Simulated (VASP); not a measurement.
**ZnO: single point with PBE+D3(BJ)**

ZnO, a slab with vacuum:

```
Zn O
1.0
     3.27092    0.00000    0.00000
    -1.63546    2.83270    0.00000
     0.00000    0.00000   32.60000
Zn O
2 2
Direct
  0.33333 0.66667 0.45169
  0.16667 0.33333 0.54831
  0.66569 0.33138 0.45051
  0.83431 0.66862 0.54949
```

| Property | Result |
| --- | --- |
| Program | VASP 6.6.1 |
| Task | single point |
| Functional | PBE |
| Dispersion | D3(BJ) |
| Potentials or basis | VASP PAW PBE potentials, release 64 (Zn, O) |
| Cutoff | 520 eV |
| k mesh | 12 × 12 × 1 |
| Occupations | gaussian, width 0.02 eV |
| Spin | no spin polarisation |
| Dipole correction | yes |
| Further INCAR settings | ALGO = Normal; EDIFF = 1e-06; NBANDS = 26; NELMDL = -8 |

- Largest force: 0.040 eV/Å
- Band gap on the k mesh: 1.17 eV
- Dispersion energy per atom: -0.126 eV

Forces in eV/Å, atoms in the order of the input:
```
Zn   0.000 -0.040  0.001
Zn   0.000  0.040 -0.001
O    0.000  0.005 -0.005
O    0.000 -0.005  0.005
```

Levels at points of the mesh, in eV from the valence-band top:
| k point | band 16 | band 17 | band 18 | band 19 | band 20 | band 21 |
| --- | --- | --- | --- | --- | --- | --- |
| (0.00, 0.00, 0.00) | -0.04 | -0.03 | 0.00 | 1.17 | 2.61 | 4.70 |
| (0.50, 0.00, 0.00) | -1.90 | -1.09 | -0.83 | 4.89 | 5.83 | 6.48 |
| (0.00, 0.50, 0.00) | -1.87 | -1.17 | -0.73 | 5.00 | 5.77 | 6.66 |

It took 11 min on 1 thread of Oxide Virtual Turin-like Processor (shared host), peak memory 0.53 GiB.
